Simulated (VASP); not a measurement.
# In16AgO24 (a cell with a defect) in VASP: notebook

In16AgO24 (a cell with a defect) is run at these levels: PBE; tasks: single point.

All numbers are computed with VASP 6.6.1; they aren't measurements. Logs are shortened: lines on timing, memory, paths and dates and some standing lists are left out, and cuts for length are marked.

### 1 The cell of the first run

The cell holds a defect, 41 atoms: a = 8.910 Å, b = 8.910 Å, c = 8.910 Å, α = 109.47°, β = 109.47°, γ = 109.47°.

### 2 Single point, PBE

INCAR reads:

```
SYSTEM = In16AgO24
PREC     = Accurate       ! precision mode
ENCUT    = 520            ! plane-wave cutoff, eV
EDIFF    = 1E-6           ! SCF threshold, eV
ISMEAR   = -1             ! smearing method
SIGMA    = 0.01           ! smearing width, eV
LREAL    = Auto         
LASPH    = .TRUE.         ! aspherical terms in the spheres
NELM     = 120            ! most SCF steps
ALGO     = Normal         ! electronic algorithm
ISIF     = 2              ! what is computed and relaxed
LWAVE    = .FALSE.        ! write WAVECAR
LCHARG   = .FALSE.        ! write CHGCAR
GGA      = PE             ! functional
NELECT   = 362.0        
NBANDS   = 208            ! bands
GGA_COMPAT= .FALSE.
```

KPOINTS reads:

```
Automatic mesh
0
G
  1 1 1
  0 0 0
```

POSCAR reads:

```
In16AgO24
1.0
   -5.1442825100      5.1442825100      5.1442825100
    5.1442825100     -5.1442825100      5.1442825100
    5.1442825100      5.1442825100     -5.1442825100
In O Ag
16 24 1
Direct
    0.2903166115      0.5333713766      0.7528330280
    0.7160799759      0.4628826310      0.2477547481
    0.0049957007      0.5048755918      0.0032798386
    0.0038367034      0.0043720424      0.5048961738
    0.7533956919      0.2896857450      0.5333979359
    0.2482994169      0.7154591322      0.4629163996
    0.7811927453      0.0592732777      0.7492575241
    0.2124711308      0.9617675592      0.2480176830
    0.5339625631      0.7527759017      0.2897211605
    0.7498299608      0.7805517831      0.0593063448
    0.5054791179      0.0032515421      0.0044310591
    0.4657620155      0.4651459606      0.4651923602
    0.2485903090      0.2118758895      0.9618056914
    0.4634803535      0.2476754579      0.7154942428
    0.9623705314      0.2479791687      0.2119054027
    0.0598735688      0.7492149270      0.7806319179
    0.5338590645      0.7754171732      0.5414024922
    0.7760179655      0.5413520486      0.5333006588
    0.5077721916      0.2345377222      0.9628159950
    0.7731735756      0.7293639716      0.2809262897
    0.2219340479      0.4511582792      0.4590829251
    0.2737868652      0.0029652577      0.0434126528
    0.4517665889      0.4590472681      0.2213741136
    0.9547147774      0.7266697266      1.0012206797
    0.7364469279      0.2281834465      0.2721803770
    0.9633776094      0.5071811276      0.2345550801
    0.2351220628      0.9627635223      0.5072136418
    0.0439868610      0.2731806773      0.0030007321
    0.0445523078      0.4963201230      0.7676228413
    0.7272648466      1.0012156073      0.9541197499
    0.2727527792      0.7358440533      0.2282292650
    1.0018160456      0.9541040192      0.7267198272
    0.7299779925      0.2808739346      0.7726017807
    0.2814793803      0.7725665634      0.7294147793
    0.2287983344      0.2721403628      0.7358568277
    0.4969367992      0.7675709561      0.0439664169
    0.0035575067      0.0433539453      0.2731963482
    0.7681843512      0.0439268240      0.4963646839
    0.5419828144      0.5332567339      0.7754262482
    0.4596414966      0.2213148772      0.4511984581
    0.7646154210      0.7640198763      0.7640458759
```

Potentials or basis: VASP PAW PBE potentials, release 64 (In_d, O, Ag).

Launch:

```sh
> cat potpaw_PBE.64/In_d/POTCAR potpaw_PBE.64/O/POTCAR potpaw_PBE.64/Ag/POTCAR > POTCAR
> mpirun -np 1 vasp_gam > vasp.out
```

OUTCAR:

```text
SYSTEM = In16AgO24
   PREC = Accurate
   ENCUT = 520
   EDIFF = 1E-6
   ISMEAR = -1
   LREAL = Auto
   LASPH = .TRUE.
   NELM = 120
   ISIF = 2
   GGA = PE
   NELECT = 362.0

 ion  position               nearest neighbor table
   1  0.290  0.533  0.753-  35 2.14  29 2.16  39 2.18  34 2.23  36 2.26  21 2.26  16 3.26  14 3.37
                            10 3.41  12 3.41  11 3.43   6 3.46   4 3.86  13 3.89   3 3.90   9 3.93
   2  0.716  0.463  0.248-  20 2.15  26 2.16  18 2.22  19 2.22  25 2.23  23 2.27  11 3.35   5 3.37
                            15 3.38  12 3.41  13 3.43   9 3.46  10 3.72   3 3.89   6 3.90  14 3.90
   3  0.005  0.505  0.003-  24 2.17  31 2.18  28 2.20  33 2.20  26 2.21  29 2.22   7 3.25   8 3.34
                             6 3.35  15 3.40  16 3.43   5 3.43   9 3.86  10 3.89   2 3.89   1 3.90
   4  0.004  0.004  0.505-  32 2.17  35 2.18  37 2.20  20 2.20  27 2.21  38 2.22  10 3.25  13 3.34
                            14 3.35   8 3.40   7 3.43   9 3.43   1 3.86  16 3.89   6 3.89   5 3.90
   5  0.753  0.290  0.533-  25 2.14  38 2.16  18 2.18  33 2.23  40 2.26  29 2.26   7 3.26   2 3.37
                            16 3.41  12 3.41   3 3.43  14 3.46  11 3.86  15 3.89   4 3.90   9 3.93
   6  0.248  0.715  0.463-  34 2.15  27 2.16  17 2.22  26 2.22  31 2.23  21 2.27   3 3.35   9 3.37
                             8 3.38  12 3.41  15 3.43   1 3.46  16 3.72   4 3.89  14 3.90   2 3.90
   7  0.781  0.059  0.749-  33 2.13  38 2.17  28 2.20  30 2.21  17 2.26  32 2.48  41 2.64   3 3.25
                             5 3.26  15 3.40   9 3.41   4 3.43  13 3.47  14 3.72  11 3.89   6 3.93
   8  0.212  0.962  0.248-  40 2.15  22 2.18  24 2.20  31 2.22  27 2.25  37 2.26   3 3.34   6 3.38
                            10 3.40   4 3.40  14 3.43  16 3.47  12 3.68   9 3.89  11 3.92  15 3.93
   9  0.534  0.753  0.290-  31 2.14  36 2.16  17 2.18  20 2.23  23 2.26  38 2.26  10 3.26   6 3.37
[... 25 lines left out ...]
  27  0.235  0.963  0.507-   6 2.16   4 2.21  14 2.22   8 2.25
  28  0.044  0.273  0.003-  13 2.18   7 2.20   3 2.20  15 2.26
  29  0.045  0.496  0.768-   1 2.16  16 2.17   3 2.22   5 2.26
  30  0.727  0.001  0.954-  11 2.17  15 2.20   7 2.21  41 2.43  10 2.48
  31  0.273  0.736  0.228-   9 2.14   3 2.18   8 2.22   6 2.23
  32  0.002  0.954  0.727-   4 2.17  13 2.20  16 2.21  41 2.43   7 2.48
  33  0.730  0.281  0.773-   7 2.13  14 2.15   3 2.20   5 2.23
  34  0.281  0.773  0.729-  16 2.13   6 2.15  11 2.20   1 2.23
  35  0.229  0.272  0.736-   1 2.14   4 2.18  13 2.22  14 2.23
  36  0.497  0.768  0.044-   9 2.16  10 2.17  11 2.22   1 2.26
  37  0.004  0.043  0.273-  15 2.18  10 2.20   4 2.20   8 2.26
  38  0.768  0.044  0.496-   5 2.16   7 2.17   4 2.22   9 2.26
  39  0.542  0.533  0.775-   1 2.18  14 2.22  10 2.26  41 2.39  12 2.41
  40  0.460  0.221  0.451-  12 2.12   8 2.15   5 2.26  14 2.27
  41  0.765  0.764  0.764-  39 2.39  17 2.39  18 2.39  32 2.43  24 2.43  30 2.43   7 2.64  16 2.64
                            10 2.64  12 2.66

  LATTYP: Found a body centered cubic cell.
 ALAT       =    10.2885650200

  Lattice vectors:

 A1 = (  -5.1442825100,   5.1442825100,   5.1442825100)
 A2 = (   5.1442825100,  -5.1442825100,   5.1442825100)
 A3 = (   5.1442825100,   5.1442825100,  -5.1442825100)

Analysis of symmetry for initial positions (statically):
=====================================================================
 Subroutine PRICEL returns:
 Original cell was already a primitive cell.

 Routine SETGRP: Setting up the symmetry group for a
 body centered cubic supercell.

 Subroutine GETGRP returns: Found  1 space group operations
 (whereof  1 operations were pure point group operations)
 out of a pool of 48 trial point group operations.

The static configuration has the point symmetry C_1 .

Analysis of symmetry for dynamics (positions and initial velocities):
=====================================================================
 Subroutine PRICEL returns:
 Original cell was already a primitive cell.

 Routine SETGRP: Setting up the symmetry group for a
 body centered cubic supercell.

 Subroutine GETGRP returns: Found  1 space group operations
 (whereof  1 operations were pure point group operations)
 out of a pool of 48 trial point group operations.

The dynamic configuration has the point symmetry C_1 .

 Subroutine INISYM returns: Found  1 space group operations
 (whereof  1 operations are pure point group operations),
 and found     1 'primitive' translations

----------------------------------------------------------------------------------------

                                     Primitive cell

  volume of cell :     544.5458

  direct lattice vectors                    reciprocal lattice vectors
[... 95 lines left out ...]

 KPOINTS: Automatic mesh

Automatic generation of k-mesh.
 Grid dimensions read from file:
 generate k-points for:    1    1    1

 Generating k-lattice:

  Cartesian coordinates                     Fractional coordinates (reciprocal lattice)
     0.000000000  0.097195284  0.097195284     1.000000000  0.000000000  0.000000000
     0.097195284  0.000000000  0.097195284     0.000000000  1.000000000  0.000000000
     0.097195284  0.097195284  0.000000000     0.000000000  0.000000000  1.000000000

  Length of vectors
     0.137454889  0.137454889  0.137454889

  Shift w.r.t. Gamma in fractional coordinates (k-lattice)
     0.000000000  0.000000000  0.000000000

 Subroutine IBZKPT returns following result:
 ===========================================

 Found      1 irreducible k-points:

 Following reciprocal coordinates:
            Coordinates               Weight
  0.000000  0.000000  0.000000      1.000000
   k-points           NKPTS =      1   k-points in BZ     NKDIM =      1   number of bands    NBANDS=    208
   number of dos      NEDOS =    301   number of ions     NIONS =     41
   total plane-waves  NPLWV = 343000
   dimension x,y,z NGX =    70 NGY =   70 NGZ =   70
   dimension x,y,z NGXF=   140 NGYF=  140 NGZF=  140
   ions per type =              16  24   1
   NGX,Y,Z   is equivalent  to a cutoff of  13.06, 13.06, 13.06 a.u.
   NGXF,Y,Z  is equivalent  to a cutoff of  26.12, 26.12, 26.12 a.u.
 SYSTEM =  In16AgO24
   PREC   = accura    normal or accurate (medium, high low for compatibility)
   ISTART =      0    job   : 0-new  1-cont  2-samecut
   ICHARG =      2    charge: 1-file 2-atom 10-const
   ISPIN  =      1    spin polarized calculation?
   LNONCOLLINEAR =      F non collinear calculations
   LSORBIT =      F    spin-orbit coupling
   LASPH  =      T    aspherical Exc in radial PAW
   ENCUT  =  520.0 eV  38.22 Ry    6.18 a.u.  16.57 16.57 16.57*2*pi/ulx,y,z
   NELM   =    120;   NELMIN=  2; NELMDL= -5     # of ELM steps
   EDIFF  = 0.1E-05   stopping-criterion for ELM
   LREAL  =      T    real-space projection
   EDIFFG = 0.1E-04   stopping-criterion for IOM
   NSW    =      0    number of steps for IOM
   IBRION =     -1    ionic relax: 0-MD 1-quasi-New 2-CG
   NFREE  =      0    steps in history (QN), initial steepest desc. (CG)
   ISIF   =      2    stress and relaxation
   ISYM   =      2    0-nonsym 1-usesym 2-fastsym
   POTIM  = 0.5000    time-step for ionic-motion
   TEBEG  =    0.0;   TEEND  =   0.0 temperature during run
   PSTRESS=    0.0 pullay stress
   NELECT =     362.0000    total number of electrons
   NUPDOWN=      -1.0000    fix difference up-down
   EMIN   =  10.00;   EMAX   =-10.00  energy-range for DOS
   EFERMI =   0.00;   METHOD = LEGACY
   ISMEAR =    -1;   SIGMA  =   0.01  broadening in eV -4-tet -1-fermi 0-gaus
   EFERMI_NEDOS =   21; number of points for ismear=-14 and -15
   IALGO  =     38    algorithm
   IMIX   =      4    mixing-type and parameters
     AMIX     =   0.40;   BMIX     =  1.00
     AMIX_MAG =   1.60;   BMIX_MAG =  1.00
  volume/ion in A,a.u.               =      13.28        89.63
  Fermi-wavevector in a.u.,A,eV,Ry     =   1.428783  2.700008 27.775209  2.041420
  Thomas-Fermi vector in A             =   2.548807
   LORBIT       =      0    0 simple, 1 ext, 2 COOP (PROOUT), +10 PAW based schemes
   GGA     = PE    functional components
   LHFCALC =     F    Hartree Fock is set to
   AEXX    =    0.0000 exact exchange contribution
   IVDW    =     0    specifies the selected vdW correction
   LEPSILON=     F    determine dielectric tensor
   LRPA    =     F    only Hartree local field effects (RPA)
 non-spin polarized calculation
  energy-cutoff  :      520.00
  volume of cell :      544.55
 maximum number of plane-waves:      7314
 NGX is ok and might be reduce to    70
   NGX = 33   NGY = 33   NGZ = 33

 number of electron     361.9999978 magnetization

 Free energy of the ion-electron system (eV)
  ---------------------------------------------------
  ext. energy  EPLUGINS =         0.00000000
  ---------------------------------------------------
  free energy    TOTEN  =      -228.56101041 eV

  energy without entropy =     -228.56101041  energy(sigma->0) =     -228.56101041

 E-fermi :   5.8914     XC(G=0): -10.9402

 val. band max:        5.6815009543   @ k =   0.0000   0.0000   0.0000
 cond. band min:       6.0945306705   @ k =   0.0000   0.0000   0.0000
 fundamental gap:      0.4130297162
 Fermi energy:         5.8914469404

 k-point     1 :       0.0000    0.0000    0.0000
  band No.  band energies     occupation
      1     -12.2510      2.00000
      2     -11.7905      2.00000
      3     -11.7900      2.00000
      4     -11.6483      2.00000
      5     -11.6206      2.00000
      6     -11.6202      2.00000
[... 185 lines left out ...]
    192      10.7772      0.00000
    193      10.9643      0.00000
 [bands above 193 left out]

------------------------ aborting loop because EDIFF is reached ----------------------------------------

  FORCE on cell =-STRESS in cart. coord.  units (eV):
  Direction    XX          YY          ZZ          XY          YZ          ZX
  --------------------------------------------------------------------------------------
  -------------------------------------------------------------------------------------
  Total        2.2530901      2.2293519      2.2306311     -0.8426581     -0.8132229     -0.8260398
  in kB        6.6291023      6.5592590      6.5630229     -2.4792913     -2.3926862     -2.4303965
  external PRESSURE =       6.5837948 kB  Pullay stress =       0.0000000 kB

 VOLUME and BASIS-vectors are now :
 -----------------------------------------------------------------------------
  energy-cutoff  :      520.00
  volume of cell :      544.55
      direct lattice vectors                 reciprocal lattice vectors
    -5.144282510  5.144282510  5.144282510     0.000000000  0.097195284  0.097195284
     5.144282510 -5.144282510  5.144282510     0.097195284  0.000000000  0.097195284
     5.144282510  5.144282510 -5.144282510     0.097195284  0.097195284  0.000000000

 POSITION                                       TOTAL-FORCE (eV/Angst)
 -----------------------------------------------------------------------------------
      5.12313      2.62244      0.36450         0.006902     -0.001102      0.001192
     -0.02800      2.57704      4.79040        -0.009258     -0.006228     -0.003391
      2.58840     -2.55465      2.60605        -0.004747      0.005437     -0.007509
      2.60008      2.59457     -2.55510        -0.001635     -0.003589      0.003565
      0.35849      5.12940      2.62196        -0.001474      0.001678     -0.011274
      4.78457     -0.02183      2.57647        -0.004586     -0.004467     -0.008974
[... 33 lines left out ...]
      1.09507      3.54711      1.18194        -0.011618      0.015230     -0.003536
      3.92740      3.93353      3.93326         0.009475      0.008043      0.007990
 -----------------------------------------------------------------------------------
    total drift:                               -0.053771     -0.032382     -0.035969

  FREE ENERGIE OF THE ION-ELECTRON SYSTEM (eV)
  ---------------------------------------------------
  free  energy   TOTEN  =      -228.5610104094 eV

  energy  without entropy=     -228.5610104081  energy(sigma->0) =     -228.56101041
```

Wall time 8.6 min (1 thread of Intel Xeon 8259CL, shared host); peak memory 0.7 GiB.

What came out:

```yaml
Free_energy: -228.5610 eV
Largest_force: 0.040 eV/Å
```

Forces in eV/Å, atoms in the order of the input:
```
In   0.007 -0.001  0.001
In  -0.009 -0.006 -0.003
In  -0.005  0.005 -0.008
In  -0.002 -0.004  0.004
In  -0.001  0.002 -0.011
In  -0.005 -0.004 -0.009
In  -0.026  0.008 -0.015
In   0.002  0.000  0.005
In  -0.007 -0.004  0.000
In  -0.025 -0.020  0.015
In  -0.004 -0.009  0.004
In   0.019  0.006  0.005
In   0.007  0.009 -0.001
In  -0.005 -0.001 -0.010
In   0.004  0.005  0.006
In   0.001 -0.021 -0.017
O    0.005  0.035 -0.010
O    0.035 -0.009  0.005
O   -0.001  0.003  0.003
O    0.004  0.017 -0.009
O    0.014 -0.004 -0.013
O    0.018  0.004 -0.002
O   -0.003 -0.012  0.016
O   -0.007 -0.034  0.015
O   -0.001  0.006 -0.002
O    0.005 -0.001  0.002
O    0.005  0.002 -0.001
O    0.000  0.016  0.003
O   -0.004  0.008 -0.013
O   -0.035  0.014 -0.007
O   -0.003 -0.002  0.003
O    0.014 -0.007 -0.036
O    0.018 -0.010  0.002
O   -0.008  0.004  0.018
O    0.007 -0.004 -0.002
O    0.008 -0.012 -0.004
O    0.004  0.000  0.018
O   -0.014 -0.005  0.009
O   -0.010  0.006  0.033
O   -0.012  0.015 -0.004
Ag   0.009  0.008  0.008
```

Caveat: the k points lie up to 0.86 Å⁻¹ apart, too coarse for converged energies, forces and pressures; the cell carries a net charge on a neutralising background, which shifts energy and pressure; the cell is charged against a uniform background, so pressure and absolute levels hang on convention; spin-orbit coupling is left out, which moves the levels of the heavy elements.

### 3 Single point, PBE

INCAR reads:

```
SYSTEM = In16AgO24
PREC = Accurate
ENCUT = 520
EDIFF = 1E-6
ISMEAR = -1
SIGMA = 0.01
LREAL = Auto
LASPH = .TRUE.
NELM = 120
ALGO = Normal
ISIF = 2
LWAVE = .FALSE.
LCHARG = .FALSE.
GGA = PE
NBANDS = 208
NELECT = 362.0
GGA_COMPAT = .FALSE.
```

KPOINTS is that of step 2.

POSCAR reads:

```
In16AgO24
1.0
   -5.1442825100      5.1442825100      5.1442825100
    5.1442825100     -5.1442825100      5.1442825100
    5.1442825100      5.1442825100     -5.1442825100
In O Ag
16 24 1
Direct
    0.2806431733      0.5371309888      0.7470271682
    0.7153732966      0.4680252100      0.2523169043
   -0.0005469955      0.4985027091     -0.0049774185
    0.0017349985      0.0012936351      0.4967477495
    0.7502546303      0.2864781144      0.5382066200
    0.2222363173      0.6903674336      0.4406265593
    0.8098081638      0.0321606851      0.7504795123
    0.2137684021      0.9641093507      0.2519648656
    0.5361538034      0.7499697022      0.2879779288
    0.7525998926      0.7849185930      0.0370228636
    0.5000496343      0.0002179803      0.0359493274
    0.4990031177      0.5007921437      0.4956574475
    0.2563857992      0.2196095960      0.9664523563
    0.4681689857      0.2780856213      0.7185974995
    0.9631467360      0.2438508250      0.2101217009
    0.0322391780      0.7476734610      0.7845047882
    0.5467664506      0.7728699003      0.5457324751
    0.7717616212      0.5446560220      0.5372479501
    0.5082521403      0.2423774128      0.9667944853
    0.7728222401      0.7284990451      0.2655496382
    0.2238392790      0.4525432004      0.4559111733
    0.2700187099      0.0081456683      0.0488824728
    0.4560612504      0.4638952204      0.2278168461
    0.9556044294      0.7274246846      0.9927711283
    0.7380667909      0.2302393714      0.2788858985
    0.9489871426      0.4923136289      0.2194461246
    0.2260401588      0.9534704639      0.4990673174
    0.0477256752      0.2716273372      0.0035781454
    0.0363458223      0.4924720283      0.7641128506
    0.7341023547      0.9919827542      0.9585055606
    0.2703082954      0.7300586815      0.2265224174
    1.0079281075      0.9570094123      0.7273750635
    0.7273802163      0.2741818427      0.7730712606
    0.2578368775      0.7661782063      0.7245638622
    0.2286679937      0.2764426436      0.7321787084
    0.4921471884      0.7622336179      0.0408779246
    0.0077741933      0.0441928144      0.2718432881
    0.7701964014      0.0405683033      0.4966778874
    0.5432768599      0.5512864763      0.7705347294
    0.4596828372      0.2299510446      0.4563447912
    0.4999842971      1.0001512213      0.7372660416
```

Potentials or basis: VASP PAW PBE potentials, release 64 (In_d, O, Ag).

Launch:

```sh
> cat potpaw_PBE.64/In_d/POTCAR potpaw_PBE.64/O/POTCAR potpaw_PBE.64/Ag/POTCAR > POTCAR
> mpirun -np 1 vasp_gam > vasp.out
```

Wall time 9.2 min (1 thread of Intel Xeon 8259CL, shared host); peak memory 0.72 GiB.

Results (log left out):

```yaml
Free_energy: -228.5608 eV
Largest_force: 0.060 eV/Å
```

Forces in eV/Å, atoms in the order of the input:
```
In  -0.017  0.007 -0.011
In   0.011  0.003  0.006
In   0.012  0.002  0.004
In  -0.001 -0.001 -0.014
In   0.005 -0.003 -0.001
In   0.038  0.027  0.001
In   0.024  0.003 -0.031
In  -0.003  0.002 -0.004
In   0.001  0.004  0.001
In  -0.006  0.013 -0.003
In  -0.038 -0.033  0.032
In  -0.003  0.011  0.000
In   0.014 -0.011 -0.006
In   0.001  0.034 -0.029
In   0.008  0.009  0.012
In   0.002 -0.006 -0.015
O    0.031 -0.011 -0.005
O   -0.005 -0.003  0.005
O   -0.020  0.006  0.005
O   -0.006 -0.003  0.003
O   -0.005  0.013 -0.010
O    0.004 -0.020  0.004
O   -0.002 -0.002  0.002
O   -0.002 -0.006  0.003
O   -0.004  0.004  0.019
O   -0.011 -0.019 -0.021
O    0.005  0.030  0.010
O    0.014  0.008  0.006
O   -0.002 -0.002  0.004
O    0.001 -0.019 -0.008
O   -0.001 -0.005  0.024
O   -0.021  0.018  0.010
O   -0.010  0.002 -0.031
O    0.005 -0.004  0.020
O    0.009 -0.005 -0.011
O   -0.017 -0.002 -0.005
O   -0.001 -0.004  0.002
O   -0.003 -0.023  0.003
O    0.020 -0.009  0.018
O   -0.022 -0.001  0.006
Ag  -0.004 -0.004  0.004
```

Levels at points of the mesh, in eV from the Fermi level:
```csv
k point,band 179,band 180,band 181,band 182,band 183,band 184
"(0.00, 0.00, 0.00)",-0.61,-0.21,-0.21,0.20,4.02,4.23
```

Caveat: the k points lie up to 0.86 Å⁻¹ apart, too coarse for converged energies, forces and pressures; the cell carries a net charge on a neutralising background, which shifts energy and pressure; the cell is charged against a uniform background, so pressure and absolute levels hang on convention; spin-orbit coupling is left out, which moves the levels of the heavy elements.

(Continued in part 2 of 2.)
